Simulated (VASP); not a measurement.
Input of a VASP 6.6.1 run:

Contents of INCAR:

```
SYSTEM = WS2
ALGO = Normal ; DIPOL = 0.5 0.5 0.623
EDIFF = 1E-6 ; ENCUT = 400
GGA = PS ; GGA_COMPAT = .FALSE.
IDIPOL = 3 ; ISIF = 2
ISMEAR = 0 ; IVDW = 13
LASPH = .TRUE. ; LCHARG = .FALSE.
LDIPOL = .TRUE. ; LREAL = .FALSE.
LWAVE = .FALSE. ; NBANDS = 20
NELM = 120 ; NELMDL = -8
PREC = Accurate ; SIGMA = 0.04
```

KPOINTS

```
k-points
0
G
  12 12 1
  0 0 0
```

The input POSCAR:

```
WS2
1.0
    3.1279545967      0.0000000000      0.0000000000
   -1.5639772983      2.7088881426      0.0000000000
    0.0000000000      0.0000000000     24.4600000000
S W
2 1
Direct
    0.0000000000      0.0000000000      0.5590074467
    0.0000000000      0.0000000000      0.6874090391
    0.3333333333      0.6666666667      0.6231470942
```

Potentials or basis: VASP PAW PBE potentials, release 64 (S, W_sv).

Command:

```bash
$ cat potpaw_PBE.64/S/POTCAR potpaw_PBE.64/W_sv/POTCAR > POTCAR
$ mpirun -np 1 vasp_std > vasp.out
```

Question: What does it give for the largest force?

Answer: 0.066 eV/Å.

Question: What does it give for the dispersion energy per atom?

Answer: -0.175 eV.

Question: Estimate the band gap on the k mesh.

Answer: 2.00 eV, indirect (least direct gap 2.02 eV).

Forces on the atoms (eV/Å):
```
S    0.000  0.000 -0.066
S    0.000  0.000  0.014
W    0.000  0.000  0.051
```

Caveat: the PAW data sets were made with another functional, which shifts forces and pressure a little; spin-orbit coupling is left out, which moves the levels of the heavy elements.

Cost: the PBEsol+D4 single point behind this (3 atoms in its input) took 68 s on one MPI rank of Intel Xeon Platinum 8375C (Ice Lake). The host was shared with other jobs.
